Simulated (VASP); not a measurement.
# Pb (Fm-3m) in VASP: settings compared

Pb is run at these levels: RPBE+D4, rpbe exchange, lyp correlation, LDA; tasks: single point, elastic constants.

Everything below comes from runs of VASP 6.6.1. Logs are shortened: lines on timing, memory, paths and dates and some standing lists are left out, and cuts for length are marked.

### 1 The cell of the first run

Symmetry: Fm-3m, No. 225, cubic system. Conventional cell: a = 4.950 Å, b = 4.950 Å, c = 4.950 Å, α = 90.00°, β = 90.00°, γ = 90.00°. Within 4.6 Å of Pb (site symmetry m-3m) lie 12 Pb at 3.50 Å.

### 2 Single point, RPBE+D4, collinear spin

Contents of POSCAR:

```
Pb
1.0
    0.0000000000      2.4750200000      2.4750200000
    2.4750200000      0.0000000000      2.4750200000
    2.4750200000      2.4750200000      0.0000000000
Pb
1
Direct
    0.0000000000      0.0000000000      0.0000000000
```

Contents of INCAR.step1:

```
PREC = Accurate ; ENCUT = 520
EDIFF = 1E-7 ; ISMEAR = -1
SIGMA = 0.025 ; LREAL = F
LASPH = T ; NELM = 150
ALGO = Fast ; ISIF = 2
LWAVE = F ; LCHARG = T
ISPIN = 2 ; MAGMOM = -0.58
GGA = RP ; IVDW = 13
NBANDS = 17
```

Contents of KPOINTS.step1:

```
regular mesh
0
Gamma
  9 9 9
```

Contents of INCAR.step2:

```
PREC = Accurate ; ENCUT = 520
EDIFF = 1E-7 ; ISMEAR = -5
SIGMA = 0.025 ; LREAL = F
LASPH = T ; NELM = 150
ALGO = Fast ; ISIF = 2
LWAVE = F ; LCHARG = F
ISPIN = 2 ; MAGMOM = -0.58
LORBIT = 11 ; GGA = RP
IVDW = 13 ; NBANDS = 17
NEDOS = 2001 ; ICHARG = 11
```

Contents of KPOINTS.step2:

```
regular mesh
0
Gamma
  14 14 14
```

Potentials or basis: VASP PAW PBE potentials, release 64 (Pb_d).

Run with:

```console
$ cat potpaw_PBE.64/Pb_d/POTCAR > POTCAR
$ cp INCAR.step1 INCAR
$ cp KPOINTS.step1 KPOINTS
$ mpirun -np 1 vasp_std > vasp.out
$ cp INCAR.step2 INCAR
$ cp KPOINTS.step2 KPOINTS
$ mpirun -np 1 vasp_std > vasp.out
```

OUTCAR:

```text
PREC = Accurate
   ENCUT = 520
   EDIFF = 1E-7
   ISMEAR = -5
   LREAL = F
   LASPH = T
   NELM = 150
   ISIF = 2
   ISPIN = 2
   LORBIT = 11
   GGA = RP
   IVDW = 13
   ICHARG = 11

 ion  position               nearest neighbor table
   1  0.000  0.000  0.000-

  LATTYP: Found a face centered cubic cell.
 ALAT       =     4.9500400000

  Lattice vectors:

 A1 = (   0.0000000000,   2.4750200000,   2.4750200000)
 A2 = (   2.4750200000,   0.0000000000,   2.4750200000)
 A3 = (   2.4750200000,   2.4750200000,   0.0000000000)

Analysis of symmetry for initial positions (statically):
=====================================================================
 Subroutine PRICEL returns:
 Original cell was already a primitive cell.

 Routine SETGRP: Setting up the symmetry group for a
 face centered cubic supercell.

 Subroutine GETGRP returns: Found 48 space group operations
 (whereof 48 operations were pure point group operations)
 out of a pool of 48 trial point group operations.

The static configuration has the point symmetry O_h .

Analysis of symmetry for dynamics (positions and initial velocities):
=====================================================================
 Subroutine PRICEL returns:
 Original cell was already a primitive cell.

 Routine SETGRP: Setting up the symmetry group for a
 face centered cubic supercell.

 Subroutine GETGRP returns: Found 48 space group operations
 (whereof 48 operations were pure point group operations)
 out of a pool of 48 trial point group operations.

The dynamic configuration has the point symmetry O_h .

Analysis of structural, dynamic, and magnetic symmetry:
=====================================================================
 Subroutine PRICEL returns:
 Original cell was already a primitive cell.

 Routine SETGRP: Setting up the symmetry group for a
 face centered cubic supercell.

 Subroutine GETGRP returns: Found 48 space group operations
 (whereof 48 operations were pure point group operations)
 out of a pool of 48 trial point group operations.

The overall configuration has the point symmetry O_h .

 Subroutine INISYM returns: Found 48 space group operations
 (whereof 48 operations are pure point group operations),
 and found     1 'primitive' translations

----------------------------------------------------------------------------------------

                                     Primitive cell

  volume of cell :      30.3226

  direct lattice vectors                    reciprocal lattice vectors
     0.000000000  2.475020000  2.475020000    -0.202018570  0.202018570  0.202018570
     2.475020000  0.000000000  2.475020000     0.202018570 -0.202018570  0.202018570
     2.475020000  2.475020000  0.000000000     0.202018570  0.202018570 -0.202018570

  length of vectors
     3.500206851  3.500206851  3.500206851     0.349906427  0.349906427  0.349906427

  position of ions in fractional coordinates (direct lattice)
     0.000000000  0.000000000  0.000000000

  ion indices of the primitive-cell ions
   primitive index   ion index
                 1           1

----------------------------------------------------------------------------------------

 KPOINTS: regular mesh

Automatic generation of k-mesh.
 Grid dimensions read from file:
 generate k-points for:   14   14   14

 Generating k-lattice:

  Cartesian coordinates                     Fractional coordinates (reciprocal lattice)
    -0.014429898  0.014429898  0.014429898     0.071428571  0.000000000  0.000000000
     0.014429898 -0.014429898  0.014429898     0.000000000  0.071428571  0.000000000
     0.014429898  0.014429898 -0.014429898     0.000000000  0.000000000  0.071428571

  Length of vectors
     0.024993316  0.024993316  0.024993316

  Shift w.r.t. Gamma in fractional coordinates (k-lattice)
     0.000000000  0.000000000  0.000000000

 TETIRR: Found    389 inequivalent tetrahedra from    16464

 Subroutine IBZKPT returns following result:
 ===========================================

 Found    104 irreducible k-points:

 Following reciprocal coordinates:
            Coordinates               Weight
  0.000000  0.000000  0.000000      1.000000
  0.071429  0.000000  0.000000      8.000000
  0.142857  0.000000  0.000000      8.000000
  0.214286  0.000000  0.000000      8.000000
  0.285714  0.000000  0.000000      8.000000
  0.357143  0.000000  0.000000      8.000000
[... 16 lines left out ...]
  0.214286  0.142857  0.000000     24.000000
  0.285714  0.142857  0.000000     24.000000
 [... further k-points ...]
   k-points           NKPTS =    104   k-points in BZ     NKDIM =    104   number of bands    NBANDS=     17
   number of dos      NEDOS =   2001   number of ions     NIONS =      1
   total plane-waves  NPLWV =  21952
   dimension x,y,z NGX =    28 NGY =   28 NGZ =   28
   dimension x,y,z NGXF=    56 NGYF=   56 NGZF=   56
   ions per type =               1
   NGX,Y,Z   is equivalent  to a cutoff of  13.30, 13.30, 13.30 a.u.
   NGXF,Y,Z  is equivalent  to a cutoff of  26.60, 26.60, 26.60 a.u.
 SYSTEM =  unknown system
   PREC   = accura    normal or accurate (medium, high low for compatibility)
   ISTART =      0    job   : 0-new  1-cont  2-samecut
   ICHARG =     11    charge: 1-file 2-atom 10-const
   ISPIN  =      2    spin polarized calculation?
   LNONCOLLINEAR =      F non collinear calculations
   LSORBIT =      F    spin-orbit coupling
   LASPH  =      T    aspherical Exc in radial PAW
   ENCUT  =  520.0 eV  38.22 Ry    6.18 a.u.   6.51  6.51  6.51*2*pi/ulx,y,z
   NELM   =    150;   NELMIN=  2; NELMDL=  0     # of ELM steps
   EDIFF  = 0.1E-06   stopping-criterion for ELM
   LREAL  =      F    real-space projection
   EDIFFG = 0.1E-05   stopping-criterion for IOM
   NSW    =      0    number of steps for IOM
   IBRION =     -1    ionic relax: 0-MD 1-quasi-New 2-CG
   NFREE  =      0    steps in history (QN), initial steepest desc. (CG)
   ISIF   =      2    stress and relaxation
   ISYM   =      2    0-nonsym 1-usesym 2-fastsym
   POTIM  = 0.5000    time-step for ionic-motion
   TEBEG  =    0.0;   TEEND  =   0.0 temperature during run
   PSTRESS=    0.0 pullay stress
   NELECT =      14.0000    total number of electrons
   NUPDOWN=      -1.0000    fix difference up-down
   EMIN   =  10.00;   EMAX   =-10.00  energy-range for DOS
   EFERMI =   0.00;   METHOD = LEGACY
   ISMEAR =    -5;   SIGMA  =   0.03  broadening in eV -4-tet -1-fermi 0-gaus
   EFERMI_NEDOS =   21; number of points for ismear=-14 and -15
   IALGO  =     68    algorithm
   IMIX   =      4    mixing-type and parameters
     AMIX     =   0.40;   BMIX     =  1.00
     AMIX_MAG =   1.60;   BMIX_MAG =  1.00
  volume/ion in A,a.u.               =      30.32       204.63
  Fermi-wavevector in a.u.,A,eV,Ry     =   1.265306  2.391081 21.782907  1.600999
  Thomas-Fermi vector in A             =   2.398566
   LORBIT       =     11    0 simple, 1 ext, 2 COOP (PROOUT), +10 PAW based schemes
   GGA     = RP    functional components
   LHFCALC =     F    Hartree Fock is set to
   AEXX    =    0.0000 exact exchange contribution
   IVDW    =    13    specifies the selected vdW correction
   LEPSILON=     F    determine dielectric tensor
   LRPA    =     F    only Hartree local field effects (RPA)
 spin polarized calculation
 RMM-DIIS sequential band-by-band and
 Fermi weights with tetrahedron method with Bloechl corrections
  energy-cutoff  :      520.00
  volume of cell :       30.32
 maximum number of plane-waves:       869
 NGX is ok and might be reduce to    28

 number of electron      13.9999999 magnetization       0.0000013

 Free energy of the ion-electron system (eV)
  ---------------------------------------------------
  ext. energy  EPLUGINS =         0.00000000
  ---------------------------------------------------
  free energy    TOTEN  =        -3.14773039 eV

  energy without entropy =       -3.14773039  energy(sigma->0) =       -3.14773039

 E-fermi :   7.4733     XC(G=0): -10.0879

 val. band max:        7.5363998733   @ k =   0.3571   0.2857   0.0000
 cond. band min:       7.4536872940   @ k =  -0.2857   0.2857   0.0714
 fundamental gap:     -0.0827125793
 Fermi energy:         7.4733268336

 spin component 1

 k-point     1 :       0.0000    0.0000    0.0000
  band No.  band energies     occupation
      1      -9.7347      1.00000
      2      -9.7347      1.00000
      3      -9.7347      1.00000
      4      -9.5959      1.00000
      5      -9.5959      1.00000
      6      -4.3380      1.00000
[... 9 lines left out ...]
     16      22.0900      0.00000
     17      22.0900      0.00000

 k-point     2 :       0.0714    0.0000    0.0000
  band No.  band energies     occupation
      1      -9.7347      1.00000
      2      -9.7273      1.00000
      3      -9.7273      1.00000
      4      -9.5964      1.00000
      5      -9.5964      1.00000
      6      -4.2397      1.00000
[... 9 lines left out ...]
     16      21.7124      0.00000
     17      21.7124      0.00000
[... 421 lines left out ...]
 k-point    24 :       0.2857    0.1429    0.0000
  band No.  band energies     occupation
      1      -9.7751      1.00000
      2      -9.6772      1.00000
      3      -9.6493      1.00000
      4      -9.6077      1.00000
      5      -9.5272      1.00000
      6      -2.9043      1.00000
[... 9 lines left out ...]
     16      24.3713      0.00000
     17      27.6990      0.00000

 [... further k-points ...]

 spin component 2

 k-point     1 :       0.0000    0.0000    0.0000
  band No.  band energies     occupation
      1      -9.7346      1.00000
      2      -9.7346      1.00000
      3      -9.7346      1.00000
      4      -9.5959      1.00000
      5      -9.5959      1.00000
      6      -4.3380      1.00000
[... 9 lines left out ...]
     16      22.0900      0.00000
     17      22.0900      0.00000

 k-point     2 :       0.0714    0.0000    0.0000
  band No.  band energies     occupation
      1      -9.7347      1.00000
      2      -9.7273      1.00000
      3      -9.7273      1.00000
      4      -9.5964      1.00000
      5      -9.5964      1.00000
      6      -4.2397      1.00000
[... 9 lines left out ...]
     16      21.7124      0.00000
     17      21.7124      0.00000
[... 421 lines left out ...]
 k-point    24 :       0.2857    0.1429    0.0000
  band No.  band energies     occupation
      1      -9.7751      1.00000
      2      -9.6772      1.00000
      3      -9.6493      1.00000
      4      -9.6077      1.00000
      5      -9.5272      1.00000
      6      -2.9043      1.00000
[... 9 lines left out ...]
     16      24.3713      0.00000
     17      27.6802      0.00000

 [... further k-points ...]

------------------------ aborting loop because EDIFF is reached ----------------------------------------

  DFT-D4 for vdW energy calculation

  Edisp (eV):   -0.72956

  FORCE on cell =-STRESS in cart. coord.  units (eV):
  Direction    XX          YY          ZZ          XY          YZ          ZX
  --------------------------------------------------------------------------------------
  -------------------------------------------------------------------------------------
  Total       0.17318     0.17318     0.17318     0.00000     0.00000    -0.00000
  in kB       9.15048     9.15048     9.15048     0.00000     0.00000    -0.00000
  external pressure =        9.15 kB  Pullay stress =        0.00 kB

 VOLUME and BASIS-vectors are now :
 -----------------------------------------------------------------------------
  energy-cutoff  :      520.00
  volume of cell :       30.32
      direct lattice vectors                 reciprocal lattice vectors
     0.000000000  2.475020000  2.475020000    -0.202018570  0.202018570  0.202018570
     2.475020000  0.000000000  2.475020000     0.202018570 -0.202018570  0.202018570
     2.475020000  2.475020000  0.000000000     0.202018570  0.202018570 -0.202018570

 POSITION                                       TOTAL-FORCE (eV/Angst)
 -----------------------------------------------------------------------------------
      0.00000      0.00000      0.00000         0.000000     -0.000000      0.000000
 -----------------------------------------------------------------------------------
    total drift:                               -0.000000     -0.000000     -0.000000

  FREE ENERGIE OF THE ION-ELECTRON SYSTEM (eV)
  ---------------------------------------------------
  free  energy   TOTEN  =        -3.8772941968 eV

  energy  without entropy=       -3.8772941968  energy(sigma->0) =       -3.87729420

 total charge

# of ion       s       p       d       tot
------------------------------------------
    1        1.409   0.746   9.812  11.966

 magnetization (x)

# of ion       s       p       d       tot
------------------------------------------
    1       -0.000  -0.000  -0.000  -0.000
```

Run time: 2.9 min. Hardware: 1 thread of AMD EPYC 7R43 (Zen 3), shared host; peak memory 0.19 GiB.

Results:

```yaml
Net_moment: 0.00 μB per cell
Valence_electrons_inside_the_program's_atomic_spheres: Pb 11.97
Dispersion_energy_per_atom: -0.730 eV
```

Caveat: the PAW data sets were made with another functional, which shifts forces and pressure a little; spin-orbit coupling is left out, which moves the levels of the heavy elements; tetrahedron occupations give inexact forces and stress in metals.

### 3 Elastic constants, rpbe exchange, lyp correlation, collinear spin

Contents of INCAR:

```
SYSTEM = Pb
PREC = Accurate
ENCUT = 500
EDIFF = 1E-8
ISMEAR = 1
SIGMA = 0.01
LREAL = .FALSE.
LASPH = .TRUE.
NELM = 200
ALGO = Normal
ISIF = 3
LWAVE = .FALSE.
LCHARG = .FALSE.
ISPIN = 2
MAGMOM = 0.5
LORBIT = 11
GGA = LIBXC
LIBXC1 = GGA_X_RPBE
LIBXC2 = GGA_C_LYP
IBRION = 6
NFREE = 2
POTIM = 0.015
NSW = 1
GGA_COMPAT = .FALSE.
```

Contents of KPOINTS:

```
Automatic mesh
0
G
  7 7 7
  0 0 0
```

POSCAR is that of step 2.

Potentials or basis: VASP PAW PBE potentials, release 64 (Pb_d).

Run with:

```console
$ cat potpaw_PBE.64/Pb_d/POTCAR > POTCAR
$ mpirun -np 1 vasp_std > vasp.out
```

Run time: 5.5 min. Hardware: 1 thread of Intel Xeon Platinum 8488C (Sapphire Rapids), shared host; peak memory 0.25 GiB.

Results (log left out):

```
Net moment                                            : 0.02 μB per cell
Valence electrons inside the program's atomic spheres : Pb 11.99
Elastic constants C11, C12, C44                       : 68, 62, 26 GPa
Voigt bulk modulus                                    : 64 GPa
```

Elastic tensor in Voigt notation (GPa, in the Cartesian axes of the cell as first typed):
```
68 62 62  0  0  0
62 68 62  0  0  0
62 62 68  0  0  0
 0  0  0 26  0  0
 0  0  0  0 26  0
 0  0  0  0  0 26
```

Clamped-ion elastic tensor (GPa):
```
68 62 62  0  0  0
62 68 62  0  0  0
62 62 68  0  0  0
 0  0  0 26  0  0
 0  0  0  0 26  0
 0  0  0  0  0 26
```

Note on the elastic constants: the cell is under a pressure of 8.3 GPa, the mean of the first three numbers on the first "in kB" line of OUTCAR. That line isn't among those quoted here. By convention, VASP's IBRION = 6 tables give the curvature of the energy in logarithmic strain, while the moduli and stability follow from the slopes of stress against strain. In a stressed cell the two differ by the pressure in the nine constants of the upper-left block (C11, C12, …, C33). So 8.3 GPa was added to those nine, and the others, such as C44, are unchanged. That makes C11 68 GPa in place of 59, and the Voigt bulk modulus 64 GPa in place of 56.

Caveat: the cell is under stress, which shifts elastic constants; the PAW data sets were made with another functional, which shifts forces and pressure a little; spin-orbit coupling is left out, which moves the levels of the heavy elements.

### 4 Elastic constants, LDA

Contents of INCAR:

```
SYSTEM = Pb
ALGO = Normal
EDIFF = 1E-8
ENCUT = 600
GGA = CA
IBRION = 6
ISIF = 3
ISMEAR = -1
LASPH = .TRUE.
LCHARG = .FALSE.
LREAL = .FALSE.
LWAVE = .FALSE.
NELM = 80
NFREE = 2
NSW = 1
POTIM = 0.015
PREC = Accurate
SIGMA = 0.05
```

Contents of KPOINTS:

```
k-points
0
G
  8 8 8
  0 0 0
```

POSCAR is that of step 3.

Potentials or basis: VASP PAW LDA potentials, release 64 (Pb_d).

Run with:

```console
$ cat potpaw_LDA.64/Pb_d/POTCAR > POTCAR
$ mpirun -np 1 vasp_std > vasp.out
```

It took 7.1 min on 1 thread of Intel Xeon Platinum 8259CL at 2.50GHz (Skylake/Cascade Lake), shared host; peak memory 0.23 GiB.

The run converged. Its results:

| Item | Value |
| --- | --- |
| Elastic constants C11, C12, C44 | 62, 37, 26 GPa |
| Voigt bulk modulus | 45 GPa |

Elastic tensor in Voigt notation (GPa, in the Cartesian axes of the cell as first typed):
```
62 37 37  0  0  0
37 62 37  0  0  0
37 37 62  0  0  0
 0  0  0 26  0  0
 0  0  0  0 26  0
 0  0  0  0  0 26
```

Clamped-ion elastic tensor (GPa):
```
62 37 37  0  0  0
37 62 37  0  0  0
37 37 62  0  0  0
 0  0  0 26  0  0
 0  0  0  0 26  0
 0  0  0  0  0 26
```

Note on the elastic constants: here the cell is under a tension of 1.7 GPa (a pressure of −1.7 GPa), so 1.7 GPa was taken from the nine constants of the upper-left block (C11, C12, …, C33). That makes C11 62 GPa in place of 64, and the Voigt bulk modulus 45 GPa in place of 47.

Caveat: the cell is under stress, which shifts elastic constants; spin-orbit coupling is left out, which moves the levels of the heavy elements.

### 5 Elastic constants, LDA

Contents of INCAR:

```
ALGO     = Fast           # electronic algorithm
EDIFF    = 1E-8           # SCF threshold, eV
ENCUT    = 600            # plane-wave cutoff, eV
GGA      = CA             # functional
IBRION   = 6              # ionic algorithm
ISIF     = 3              # what is computed and relaxed
ISMEAR   = -1             # smearing method
LASPH    = True           # aspherical terms in the spheres
LCHARG   = True           # write CHGCAR
LREAL    = False          # projectors in reciprocal space
LWAVE    = False          # write WAVECAR
NELM     = 80             # most SCF steps
NFREE    = 2            
NSW      = 1              # ionic steps
POTIM    = 0.015          # step
PREC     = Accurate       # precision mode
SIGMA    = 0.05           # smearing width, eV
```

Contents of KPOINTS:

```
k-points
0
Gamma
  7 7 7
```

POSCAR is that of step 4.

Run with:

```console
$ cat potpaw_LDA.64/Pb_d/POTCAR > POTCAR
$ mpirun -np 1 vasp_std > vasp.out
```

Run time: 6.6 min. Hardware: 1 thread of Intel Xeon Platinum 8259CL at 2.50GHz (Skylake/Cascade Lake), shared host; peak memory 0.19 GiB.

It converged, with:

```
Elastic constants C11, C12, C44 : 57, 39, 27 GPa
Voigt bulk modulus              : 45 GPa
```

Elastic tensor in Voigt notation (GPa, in the Cartesian axes of the cell as first typed):
```
57 39 39  0  0  0
39 57 39  0  0  0
39 39 57  0  0  0
 0  0  0 27  0  0
 0  0  0  0 27  0
 0  0  0  0  0 27
```

Clamped-ion elastic tensor (GPa):
```
57 39 39  0  0  0
39 57 39  0  0  0
39 39 57  0  0  0
 0  0  0 27  0  0
 0  0  0  0 27  0
 0  0  0  0  0 27
```

Note on the elastic constants: here the cell is under a tension of 1.4 GPa (a pressure of −1.4 GPa), so 1.4 GPa was taken from the nine constants of the upper-left block (C11, C12, …, C33). That makes C11 57 GPa in place of 59, and the Voigt bulk modulus 45 GPa in place of 46.

Caveat: the cell is under stress, which shifts elastic constants; spin-orbit coupling is left out, which moves the levels of the heavy elements.

### 6 Summary

```tsv
task	level	potentials or basis	spin	k mesh	cutoff (eV)	smearing	k mesh for the DOS	occupations for the DOS	ions in elastic constants	moment (μB)
single point	RPBE+D4	VASP PAW PBE potentials, release 64 (Pb_d)	collinear	9 × 9 × 9	520	fermi-dirac 0.025 eV	14 × 14 × 14	tetrahedron	-	0.00
elastic constants	rpbe exchange, lyp correlation	VASP PAW PBE potentials, release 64 (Pb_d)	collinear	7 × 7 × 7	500	methfessel-paxton 0.01 eV	-	-	relaxed	0.02
elastic constants	LDA	VASP PAW LDA potentials, release 64 (Pb_d)	off	8 × 8 × 8	600	fermi-dirac 0.05 eV	-	-	relaxed	-
elastic constants	LDA	VASP PAW LDA potentials, release 64 (Pb_d)	off	7 × 7 × 7	600	fermi-dirac 0.05 eV	-	-	relaxed	-
```

Alike in all rows: cell as given.

Caveats: spin-orbit coupling is left out, which moves the levels of the heavy elements; the cell is under stress, which shifts elastic constants (at least some runs); the PAW data sets were made with another functional, which shifts forces and pressure a little (at least some runs); tetrahedron occupations give inexact forces and stress in metals (at least some runs).

Total energies depend on the potentials used, so only differences within one code and one set of settings carry meaning.
